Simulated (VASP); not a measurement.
# PC in VASP: a series of runs

The runs below take PC through single point, with PBE.

Program: VASP 6.6.1. These are calculated values, not measurements. Logs are shortened: lines on timing, memory, paths and dates and some standing lists are left out, and cuts for length are marked.

### Step 1. The cell of the first run

It takes space group Pm-3m (No. 221, cubic). The conventional cell has a = 2.676 Å, b = 2.676 Å, c = 2.676 Å, α = 90.00°, β = 90.00°, γ = 90.00°. P (site symmetry m-3m) has 8 C at 2.32 Å and 6 P at 2.68 Å within 3.1 Å. Within 3.1 Å of C (site symmetry m-3m) lie 8 P at 2.32 Å and 6 C at 2.68 Å.

### Step 2. Single point, PBE

INCAR reads:

```
ALGO = Normal ; EDIFF = 1E-6
ENCUT = 600 ; GGA = PE
GGA_COMPAT = False ; ISIF = 2
ISMEAR = 0 ; LASPH = True
LCHARG = False ; LREAL = False
LWAVE = False ; NBANDS = 12
NELM = 120 ; PREC = Accurate
SIGMA = 0.2
```

KPOINTS reads:

```
k-points
0
Gamma
  6 6 6
```

POSCAR reads:

```
PC
1.0
    2.6756101222      0.0000000000      0.0000000000
    0.0000000000      2.6756101222      0.0000000000
    0.0000000000      0.0000000000      2.6756101222
P C
1 1
Direct
    0.5000000000      0.5000000000      0.5000000000
    0.0000000000      0.0000000000      0.0000000000
```

Potentials or basis: VASP PAW PBE potentials, release 64 (P, C).

Run with:

```bash
$ cat potpaw_PBE.64/P/POTCAR potpaw_PBE.64/C/POTCAR > POTCAR
$ mpirun -np 1 vasp_std > vasp.out
```

OUTCAR:

```text
EDIFF = 1E-6
   ENCUT = 600
   GGA = PE
   ISIF = 2
   ISMEAR = 0
   LASPH = True
   LREAL = False
   NELM = 120
   PREC = Accurate

 ion  position               nearest neighbor table
   1  0.500  0.500  0.500-   2 2.32   2 2.32   2 2.32   2 2.32   2 2.32   2 2.32   2 2.32   2 2.32

   2  0.000  0.000  0.000-   1 2.32   1 2.32   1 2.32   1 2.32   1 2.32   1 2.32   1 2.32   1 2.32

  LATTYP: Found a simple cubic cell.
 ALAT       =     2.6756101222

  Lattice vectors:

 A1 = (   2.6756101222,   0.0000000000,   0.0000000000)
 A2 = (   0.0000000000,   2.6756101222,   0.0000000000)
 A3 = (   0.0000000000,   0.0000000000,   2.6756101222)

Analysis of symmetry for initial positions (statically):
=====================================================================
 Subroutine PRICEL returns:
 Original cell was already a primitive cell.

 Routine SETGRP: Setting up the symmetry group for a
 simple cubic supercell.

 Subroutine GETGRP returns: Found 48 space group operations
 (whereof 48 operations were pure point group operations)
 out of a pool of 48 trial point group operations.

The static configuration has the point symmetry O_h .

Analysis of symmetry for dynamics (positions and initial velocities):
=====================================================================
 Subroutine PRICEL returns:
 Original cell was already a primitive cell.

 Routine SETGRP: Setting up the symmetry group for a
 simple cubic supercell.

 Subroutine GETGRP returns: Found 48 space group operations
 (whereof 48 operations were pure point group operations)
 out of a pool of 48 trial point group operations.

The dynamic configuration has the point symmetry O_h .

 Subroutine INISYM returns: Found 48 space group operations
 (whereof 48 operations are pure point group operations),
 and found     1 'primitive' translations

----------------------------------------------------------------------------------------

                                     Primitive cell

  volume of cell :      19.1544

  direct lattice vectors                    reciprocal lattice vectors
     2.675610122  0.000000000  0.000000000     0.373746530  0.000000000  0.000000000
     0.000000000  2.675610122  0.000000000     0.000000000  0.373746530  0.000000000
     0.000000000  0.000000000  2.675610122     0.000000000  0.000000000  0.373746530

  length of vectors
     2.675610122  2.675610122  2.675610122     0.373746530  0.373746530  0.373746530

  position of ions in fractional coordinates (direct lattice)
     0.500000000  0.500000000  0.500000000
     0.000000000  0.000000000  0.000000000

  ion indices of the primitive-cell ions
   primitive index   ion index
                 1           1
                 2           2

----------------------------------------------------------------------------------------

 KPOINTS: k-points

Automatic generation of k-mesh.
 Grid dimensions read from file:
 generate k-points for:    6    6    6

 Generating k-lattice:

  Cartesian coordinates                     Fractional coordinates (reciprocal lattice)
     0.062291088  0.000000000  0.000000000     0.166666667  0.000000000  0.000000000
     0.000000000  0.062291088  0.000000000     0.000000000  0.166666667  0.000000000
     0.000000000  0.000000000  0.062291088     0.000000000  0.000000000  0.166666667

  Length of vectors
     0.062291088  0.062291088  0.062291088

  Shift w.r.t. Gamma in fractional coordinates (k-lattice)
     0.000000000  0.000000000  0.000000000

 Subroutine IBZKPT returns following result:
 ===========================================

 Found     20 irreducible k-points:

 Following reciprocal coordinates:
            Coordinates               Weight
  0.000000  0.000000  0.000000      1.000000
  0.166667  0.000000  0.000000      6.000000
  0.333333  0.000000  0.000000      6.000000
  0.500000  0.000000  0.000000      3.000000
  0.166667  0.166667  0.000000     12.000000
  0.333333  0.166667  0.000000     24.000000
[... 12 lines left out ...]
  0.500000  0.500000  0.333333      6.000000
  0.500000  0.500000  0.500000      1.000000
   k-points           NKPTS =     20   k-points in BZ     NKDIM =     20   number of bands    NBANDS=     12
   number of dos      NEDOS =    301   number of ions     NIONS =      2
   total plane-waves  NPLWV =  13824
   dimension x,y,z NGX =    24 NGY =   24 NGZ =   24
   dimension x,y,z NGXF=    48 NGYF=   48 NGZF=   48
   ions per type =               1   1
   NGX,Y,Z   is equivalent  to a cutoff of  14.91, 14.91, 14.91 a.u.
   NGXF,Y,Z  is equivalent  to a cutoff of  29.82, 29.82, 29.82 a.u.
 SYSTEM =  unknown system
   PREC   = accura    normal or accurate (medium, high low for compatibility)
   ISTART =      0    job   : 0-new  1-cont  2-samecut
   ICHARG =      2    charge: 1-file 2-atom 10-const
   ISPIN  =      1    spin polarized calculation?
   LNONCOLLINEAR =      F non collinear calculations
   LSORBIT =      F    spin-orbit coupling
   LASPH  =      T    aspherical Exc in radial PAW
   ENCUT  =  600.0 eV  44.10 Ry    6.64 a.u.   5.34  5.34  5.34*2*pi/ulx,y,z
   NELM   =    120;   NELMIN=  2; NELMDL= -5     # of ELM steps
   EDIFF  = 0.1E-05   stopping-criterion for ELM
   LREAL  =      F    real-space projection
   EDIFFG = 0.1E-04   stopping-criterion for IOM
   NSW    =      0    number of steps for IOM
   IBRION =     -1    ionic relax: 0-MD 1-quasi-New 2-CG
   NFREE  =      0    steps in history (QN), initial steepest desc. (CG)
   ISIF   =      2    stress and relaxation
   ISYM   =      2    0-nonsym 1-usesym 2-fastsym
   POTIM  = 0.5000    time-step for ionic-motion
   TEBEG  =    0.0;   TEEND  =   0.0 temperature during run
   PSTRESS=    0.0 pullay stress
   NELECT =       9.0000    total number of electrons
   NUPDOWN=      -1.0000    fix difference up-down
   EMIN   =  10.00;   EMAX   =-10.00  energy-range for DOS
   EFERMI =   0.00;   METHOD = LEGACY
   ISMEAR =     0;   SIGMA  =   0.20  broadening in eV -4-tet -1-fermi 0-gaus
   EFERMI_NEDOS =   21; number of points for ismear=-14 and -15
   IALGO  =     38    algorithm
   IMIX   =      4    mixing-type and parameters
     AMIX     =   0.40;   BMIX     =  1.00
     AMIX_MAG =   1.60;   BMIX_MAG =  1.00
  volume/ion in A,a.u.               =       9.58        64.63
  Fermi-wavevector in a.u.,A,eV,Ry     =   1.272720  2.405092 22.038934  1.619816
  Thomas-Fermi vector in A             =   2.405583
   LORBIT       =      0    0 simple, 1 ext, 2 COOP (PROOUT), +10 PAW based schemes
   GGA     = PE    functional components
   LHFCALC =     F    Hartree Fock is set to
   AEXX    =    0.0000 exact exchange contribution
   IVDW    =     0    specifies the selected vdW correction
   LEPSILON=     F    determine dielectric tensor
   LRPA    =     F    only Hartree local field effects (RPA)
 non-spin polarized calculation
 Gauss-broadening in eV      SIGMA  =   0.20
  energy-cutoff  :      600.00
  volume of cell :       19.15
 maximum number of plane-waves:       656
 NGX is ok and might be reduce to    24
   NGX = 11   NGY = 11   NGZ = 11

 number of electron       8.9999999 magnetization

 Free energy of the ion-electron system (eV)
  ---------------------------------------------------
  ext. energy  EPLUGINS =         0.00000000
  ---------------------------------------------------
  free energy    TOTEN  =        -9.97470949 eV

  energy without entropy =       -9.95914779  energy(sigma->0) =       -9.96692864

 E-fermi :  10.6435     XC(G=0): -12.4924

 val. band max:       10.4990410255   @ k =   0.1667   0.0000   0.0000
 cond. band min:      10.6463006007   @ k =   0.3333   0.1667   0.0000
 fundamental gap:      0.1472595752
 Fermi energy:        10.6435452169

 k-point     1 :       0.0000    0.0000    0.0000
  band No.  band energies     occupation
      1      -7.7379      2.00000
      2       8.5850      2.00000
      3       8.5850      2.00000
      4       8.5850      2.00000
      5       8.8337      2.00000
      6      15.3328      0.00000
      7      15.3328      0.00000
      8      19.6400      0.00000
      9      19.6400      0.00000
     10      19.6400      0.00000
     11      29.1917      0.00000
     12      29.1917      0.00000

 k-point     2 :       0.1667    0.0000    0.0000
  band No.  band energies     occupation
      1      -7.2109      2.00000
      2       4.7203      2.00000
      3       9.0257      2.00000
      4       9.0257      2.00000
      5      10.4990      1.69312
      6      15.8298      0.00000
      7      17.3168      0.00000
      8      18.5554      0.00000
      9      18.5554      0.00000
     10      19.9998      0.00000
     11      28.7137      0.00000
     12      28.7137      0.00000

 k-point     3 :       0.3333    0.0000    0.0000
  band No.  band energies     occupation
      1      -5.6393      2.00000
      2       0.4732      2.00000
      3      10.2560      1.99386
      4      10.2560      1.99386
      5      11.8255      0.00000
      6      15.9094      0.00000
      7      16.1124      0.00000
      8      16.1124      0.00000
      9      17.1839      0.00000
     10      25.1535      0.00000
     11      26.0052      0.00000
     12      28.6348      0.00000

 k-point     4 :       0.5000    0.0000    0.0000
  band No.  band energies     occupation
      1      -3.1488      2.00000
      2      -2.9563      2.00000
      3      11.3987      0.00000
      4      11.3987      0.00000
      5      13.2945      0.00000
      6      14.0969      0.00000
      7      14.4134      0.00000
      8      14.4134      0.00000
      9      18.3103      0.00000
     10      23.7534      0.00000
     11      28.7524      0.00000
     12      28.8333      0.00000

 k-point     5 :       0.1667    0.1667    0.0000
  band No.  band energies     occupation
      1      -6.6849      2.00000
      2       4.7243      2.00000
      3       5.8533      2.00000
      4       9.4566      2.00000
      5      12.1958      0.00000
      6      15.3801      0.00000
      7      17.9119      0.00000
      8      18.0034      0.00000
      9      18.6598      0.00000
     10      21.4110      0.00000
     11      26.6920      0.00000
     12      27.0694      0.00000
[... 168 lines left out ...]
      1      -1.5176      2.00000
      2       3.3950      2.00000
      3       5.0796      2.00000
      4       5.0796      2.00000
      5       8.9568      2.00000
      6      11.0922      0.00151
      7      11.0922      0.00151
      8      15.4338      0.00000
      9      25.4939      0.00000
     10      27.4236      0.00000
     11      27.4236      0.00000
     12      30.6580      0.00000

 k-point    18 :       0.5000    0.3333    0.3333
  band No.  band energies     occupation
      1       0.7978      2.00000
      2       1.1305      2.00000
      3       5.9183      2.00000
      4       6.8609      2.00000
      5       7.3079      2.00000
      6       7.9763      2.00000
      7      12.4195      0.00000
      8      13.1923      0.00000
      9      26.2696      0.00000
     10      27.3237      0.00000
     11      28.0203      0.00000
     12      31.2437      0.00000

 k-point    19 :       0.5000    0.5000    0.3333
  band No.  band energies     occupation
      1       2.3934      2.00000
      2       3.4168      2.00000
      3       4.1001      2.00000
      4       4.1001      2.00000
      5       8.2223      2.00000
      6       9.7022      2.00000
      7      10.1986      1.99834
      8      10.1986      1.99834
      9      27.6585      0.00000
     10      27.9895      0.00000
     11      27.9895      0.00000
     12      32.6755      0.00000

 k-point    20 :       0.5000    0.5000    0.5000
  band No.  band energies     occupation
      1       3.5099      2.00000
      2       5.2644      2.00000
      3       6.4093      2.00000
      4       6.4093      2.00000
      5       6.4093      2.00000
      6       6.9641      2.00000
      7       6.9641      2.00000
      8       6.9641      2.00000
      9      28.8336      0.00000
     10      28.8336      0.00000
     11      28.8336      0.00000
     12      36.4980      0.00000

------------------------ aborting loop because EDIFF is reached ----------------------------------------

  FORCE on cell =-STRESS in cart. coord.  units (eV):
  Direction    XX          YY          ZZ          XY          YZ          ZX
  --------------------------------------------------------------------------------------
  -------------------------------------------------------------------------------------
  Total       -0.0605655     -0.0605655     -0.0605655      0.0000000      0.0000000     -0.0000000
  in kB       -5.0660293     -5.0660293     -5.0660293      0.0000000      0.0000000     -0.0000000
  external PRESSURE =      -5.0660293 kB  Pullay stress =       0.0000000 kB

 VOLUME and BASIS-vectors are now :
 -----------------------------------------------------------------------------
  energy-cutoff  :      600.00
  volume of cell :       19.15
      direct lattice vectors                 reciprocal lattice vectors
     2.675610122  0.000000000  0.000000000     0.373746530  0.000000000  0.000000000
     0.000000000  2.675610122  0.000000000     0.000000000  0.373746530  0.000000000
     0.000000000  0.000000000  2.675610122     0.000000000  0.000000000  0.373746530

 POSITION                                       TOTAL-FORCE (eV/Angst)
 -----------------------------------------------------------------------------------
      1.33781      1.33781      1.33781         0.000000      0.000000      0.000000
      0.00000      0.00000      0.00000         0.000000      0.000000      0.000000
 -----------------------------------------------------------------------------------
    total drift:                               -0.000000     -0.000000     -0.000000

  FREE ENERGIE OF THE ION-ELECTRON SYSTEM (eV)
  ---------------------------------------------------
  free  energy   TOTEN  =        -9.9747094922 eV

  energy  without entropy=       -9.9591477875  energy(sigma->0) =       -9.96692864
```

Run time: 2 s. Hardware: 1 thread of Intel Xeon 6975P-C (Granite Rapids), shared host; peak memory 0.13 GiB.

What came out:

```yaml
Free_energy: -9.9747 eV
Pressure: -0.5 GPa
```

Caveat: the k points lie up to 0.39 Å⁻¹ apart.

### Step 3. Single point, PBE

This run uses another cell than the first one, of 9.56 Å³/atom, 0.998 times its volume.

INCAR reads:

```
SYSTEM = PC
ALGO     = Normal         ! electronic algorithm
EDIFF    = 1E-6           ! SCF threshold, eV
ENCUT    = 600            ! plane-wave cutoff, eV
GGA      = PE             ! functional
GGA_COMPAT= .FALSE.      
ISIF     = 2              ! what is computed and relaxed
ISMEAR   = 0              ! smearing method
LASPH    = .TRUE.         ! aspherical terms in the spheres
LCHARG   = .FALSE.        ! write CHGCAR
LREAL    = .FALSE.        ! projectors in reciprocal space
LWAVE    = .FALSE.        ! write WAVECAR
NBANDS   = 12             ! bands
NELM     = 120            ! most SCF steps
PREC     = Accurate       ! precision mode
SIGMA    = 0.2            ! smearing width, eV
```

KPOINTS reads:

```
k-points
0
G
  6 6 6
  0 0 0
```

POSCAR reads:

```
PC
1.0
    2.6738015470      0.0000000000      0.0000000000
    0.0000000000      2.6738015470      0.0000000000
    0.0000000000      0.0000000000      2.6738015470
P C
1 1
Direct
    0.0000000000      0.0000000000      0.0000000000
    0.5000000000      0.5000000000      0.5000000000
```

Potentials or basis: VASP PAW PBE potentials, release 64 (P, C).

Run with:

```bash
$ cat potpaw_PBE.64/P/POTCAR potpaw_PBE.64/C/POTCAR > POTCAR
$ mpirun -np 1 vasp_std > vasp.out
```

It took 2 s on 1 thread of Intel Xeon 6975P-C (Granite Rapids), shared host; peak memory 0.13 GiB.

Results (log left out):

```
Free energy : -9.9748 eV
Pressure    : -0.3 GPa
```

Levels at points of the mesh, in eV from the Fermi level:
```
           k point  band 2  band 3  band 4  band 5  band 6  band 7
(0.00, 0.00, 0.00)   -2.06   -2.06   -2.06   -1.79    4.68    4.68
(0.50, 0.00, 0.00)  -13.62    0.75    0.75    2.67    3.47    3.78
(0.50, 0.50, 0.00)   -9.28   -8.64   -8.64    2.26    5.94    6.64
(0.50, 0.50, 0.50)   -5.37   -4.25   -4.25   -4.25   -3.69   -3.69
```

Caveat: the k points lie up to 0.39 Å⁻¹ apart.

### Step 4. Single point, PBE

This run uses another cell than the first one, of 9.56 Å³/atom, 0.998 times its volume.

INCAR reads:

```
SYSTEM = PC
PREC     = Accurate       ! precision mode
ENCUT    = 600            ! plane-wave cutoff, eV
EDIFF    = 1E-6           ! SCF threshold, eV
ISMEAR   = 0              ! smearing method
SIGMA    = 0.2            ! smearing width, eV
LREAL    = .False.        ! projectors in reciprocal space
LASPH    = .True.         ! aspherical terms in the spheres
NELM     = 120            ! most SCF steps
ALGO     = Normal         ! electronic algorithm
ISIF     = 2              ! what is computed and relaxed
LWAVE    = .False.        ! write WAVECAR
LCHARG   = .False.        ! write CHGCAR
GGA      = PE             ! functional
NBANDS   = 12             ! bands
GGA_COMPAT= .False.
```

KPOINTS reads:

```
Automatic mesh
0
Gamma
  7 7 5
  0 0 0
```

POSCAR reads:

```
PC
1.0
    2.6742667950      0.0000000000      0.0000000000
    0.0000000000      2.6742667950      0.0000000000
    0.0000000000      0.0000000000      2.6725614257
P C
1 1
Direct
    0.5000000000      0.5000000000      0.5000000000
    0.0000000000      0.0000000000      0.0000000000
```

Run with:

```bash
$ cat potpaw_PBE.64/P/POTCAR potpaw_PBE.64/C/POTCAR > POTCAR
$ mpirun -np 1 vasp_std > vasp.out
```

Wall time 2.5 s (1 thread of Intel Xeon 6975P-C (Granite Rapids), shared host); peak memory 0.13 GiB.

The run converged. Its results:

```
Free energy : -9.9477 eV
Pressure    : -0.4 GPa
```

Stress tensor (GPa, compression positive):
```
-0.36  0.00  0.00
 0.00 -0.36  0.00
 0.00  0.00 -0.59
```

Levels at points of the mesh, in eV from the Fermi level:
| k point | band 2 | band 3 | band 4 | band 5 | band 6 | band 7 |
| --- | --- | --- | --- | --- | --- | --- |
| (0.00, 0.00, 0.00) | -2.24 | -2.24 | -2.23 | -1.96 | 4.54 | 4.55 |

Caveat: the k points lie up to 0.47 Å⁻¹ apart.

(Part 1 of 2 ends here.)
